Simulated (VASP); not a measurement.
# Sc2GeTe2: single point with PBE

Crystal: Sc2GeTe2.

```
Sc Ge Te
1.0
     4.14462    0.00000    0.00000
     0.00000    4.14462    0.00000
     0.00000    0.00000    8.08534
Sc Ge Te
2 1 2
Direct
  0.00000 0.00000 0.17256
  0.00000 0.00000 0.82744
  0.00000 0.00000 0.50000
  0.00000 0.50000 0.00000
  0.50000 0.00000 0.00000
```

The cell was generated, and may not be a known phase.

```
Program                : VASP 6.6.1
Task                   : single point
Functional             : PBE
Potentials or basis    : VASP PAW PBE potentials, release 64 (Sc_sv, Ge_d, Te)
Cutoff                 : 520 eV
k mesh                 : 4 × 4 × 2
Occupations            : gaussian, width 0.1 eV
Spin                   : no spin polarisation
Dipole correction      : no
Further INCAR settings : ALGO = Normal; EDIFF = 1e-07; NBANDS = 32
```

```json
{"Pressure": "30.5 GPa", "Largest force": "7.459 eV/Å", "Band gap on the k mesh": "zero (bands 24 and 25 overlap by 0.71 eV)"}
```

Forces in eV/Å, atoms in the order of the input:
```
Sc   0.000  0.000  7.459
Sc   0.000  0.000 -7.459
Ge   0.000  0.000  0.000
Te   0.000  0.000  0.000
Te   0.000  0.000  0.000
```

Stress tensor (GPa, compression positive):
```
32.23  0.00  0.00
 0.00 32.23  0.00
 0.00  0.00 26.93
```

Levels at points of the mesh, in eV from the Fermi level:
| k point | band 20 | band 21 | band 22 | band 23 | band 24 | band 25 | band 26 | band 27 | band 28 | band 29 |
| --- | --- | --- | --- | --- | --- | --- | --- | --- | --- | --- |
| (0.00, 0.00, 0.00) | -3.71 | -1.28 | -1.00 | -0.20 | -0.20 | 0.47 | 1.53 | 1.87 | 1.87 | 2.13 |
| (0.50, 0.00, 0.00) | -4.11 | -4.06 | -2.65 | -1.58 | -0.60 | 0.32 | 0.89 | 1.15 | 1.67 | 1.80 |
| (0.50, 0.50, 0.00) | -3.55 | -1.10 | -0.98 | -0.98 | -0.62 | -0.30 | 0.82 | 1.53 | 1.53 | 1.66 |
| (0.00, 0.00, 0.50) | -3.71 | -1.77 | -1.01 | -0.08 | -0.08 | 0.47 | 1.10 | 1.10 | 1.53 | 3.04 |
| (0.50, 0.00, 0.50) | -4.22 | -4.10 | -2.63 | -1.26 | -0.92 | 0.14 | 0.68 | 0.88 | 1.33 | 1.67 |
| (0.50, 0.50, 0.50) | -3.57 | -1.10 | -0.71 | -0.71 | -0.67 | -0.60 | 0.66 | 0.66 | 1.66 | 1.68 |

Run time: 39 s on 1 thread of Intel(R) Xeon(R) Platinum 8488C (Sapphire Rapids), on a shared host, peak memory 0.26 GiB.

Caveat: the k points lie up to 0.39 Å⁻¹ apart, too coarse for converged energies and pressures of a metal; spin-orbit coupling is left out, which moves the levels of the heavy elements; forces of over 1 eV/Å act on the atoms, so gaps and moduli don't describe the material at rest.
